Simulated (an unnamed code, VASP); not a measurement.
**ZnS in VASP and in the unnamed code**

File POSCAR:

```
ZnS
1.0
    5.3890263863      0.0000000000      0.0000000000
    0.0000000000      2.6945131931     -2.6945131931
    0.0000000000     11.2655200947     11.2655200947
Zn S
6 6
Direct
    0.0000000000      0.0000000000      0.1793747783
    0.5000000000      0.5000000000      0.2989659365
    0.0000000000      0.0000000000      0.4185570948
    0.5000000000      0.5000000000      0.5381482531
    0.0000000000      0.0000000000      0.6577394113
    0.5000000000      0.5000000000      0.0597836200
    0.7500000000      0.0000000000      0.2989659365
    0.2500000000      0.5000000000      0.4185570948
    0.7500000000      0.0000000000      0.5381482531
    0.2500000000      0.5000000000      0.6577394113
    0.7500000000      0.0000000000      0.0597836200
    0.2500000000      0.5000000000      0.1793747783
```

File INCAR.step1:

```
SYSTEM = ZnS
PREC = Accurate ; ENCUT = 520
ISMEAR = 0 ; SIGMA = 0.05
LREAL = .FALSE. ; LASPH = .TRUE.
NELM = 60 ; NBANDS = 66
GGA = PE ; ALGO = Normal
EDIFF = 1E-4 ; LWAVE = .TRUE.
LCHARG = .FALSE.
```

The input INCAR.step2:

```
SYSTEM = ZnS
PREC = Accurate ; ENCUT = 520
EDIFF = 1E-6 ; ISMEAR = 0
SIGMA = 0.05 ; LREAL = .FALSE.
LASPH = .TRUE. ; NELM = 60
ALGO = Normal ; ISIF = 2
LWAVE = .FALSE. ; LCHARG = .TRUE.
METAGGA = R2SCAN ; LMIXTAU = .TRUE.
LELF = .TRUE. ; LVHAR = .TRUE.
NBANDS = 66 ; ISTART = 1
```

The input KPOINTS:

```
regular mesh
0
G
  4 6 2
  0 0 0
```

Input for the unnamed code:

```yaml
crystal:
  lattice:
    - [5.3890263863, 0.0, 0.0]
    - [0.0, 2.6945131931, -2.6945131931]
    - [0.0, 11.2655200947, 11.2655200947]
  atoms:
    - { symbol: Zn, position: [0.0, 0.0, 0.1793747783] }
    - { symbol: Zn, position: [0.5, 0.5, 0.2989659365] }
    - { symbol: Zn, position: [0.0, 0.0, 0.4185570948] }
    - { symbol: Zn, position: [0.5, 0.5, 0.5381482531] }
    - { symbol: Zn, position: [0.0, 0.0, 0.6577394113] }
    - { symbol: Zn, position: [0.5, 0.5, 0.05978362] }
    - { symbol: S, position: [0.75, 0.0, 0.2989659365] }
    - { symbol: S, position: [0.25, 0.5, 0.4185570948] }
    - { symbol: S, position: [0.75, 0.0, 0.5381482531] }
    - { symbol: S, position: [0.25, 0.5, 0.6577394113] }
    - { symbol: S, position: [0.75, 0.0, 0.05978362] }
    - { symbol: S, position: [0.25, 0.5, 0.1793747783] }
basis:
  ecutwfc: 500
kpoints:
  mp_grid: { grid: [4, 6, 2] }
hamiltonian:
  xc: r2scan
scf:
  occupations: { method: gaussian, width: 0.05 }
output:
  forces: true
  stress: true
  eigenvalues: true
```

Alike in both runs: task single point; functional r2SCAN; k mesh 4 × 6 × 2; occupations gaussian, width 0.05 eV; no spin polarisation.

```csv
,VASP,unnamed code
version,VASP 6.6.1,unnamed code
potentials or method,"VASP PAW PBE potentials, release 64 (Zn, S)","scalar-relativistic, plane waves, PAW"
plane-wave cutoff (eV),520,500
valence electrons in the cell,108,108
```

The unnamed code gave:

| Item | Value |
| --- | --- |
| gap on the k mesh at the Fermi level (eV) | 2.02 |
| least direct gap on the mesh (eV) | 2.02 |
| pressure (GPa) | -1.2 |
| traceless stress, the component that is largest in VASP (GPa) | 0.44 |
| rms of the force components (eV/Å) | 0.513 |

Task: Estimate VASP's values.

Result: gap on the k mesh at the Fermi level (eV): 2.01; least direct gap on the mesh (eV): 2.01; pressure (GPa): -1.2; traceless stress, the component that is largest in VASP (GPa): 0.42; rms of the force components (eV/Å): 0.515.

VASP's potentials were made for PBE, not for r2SCAN. Atom by atom the forces differ by 0.004 eV/Å (rms over components).

Time and hardware:

|  | VASP | unnamed code |
| --- | --- | --- |
| wall time | not given | 45 s |
| run on | 1 core | 2 threads |
| processor | virtual AMD Turin | Intel Xeon Platinum 8259CL (Skylake/Cascade Lake) |
| launch command | `mpirun -np 1 vasp_std > vasp.out` | `dft run input.yaml --threads 2 --pin off --max-ram 5120MiB --backend cpu --events-out ev --progress --plain --runs-dir out` |

Each time is that of a single run on a host shared with other jobs, which can slow it. A time includes anything else that the run computed. The unnamed code was a development build.
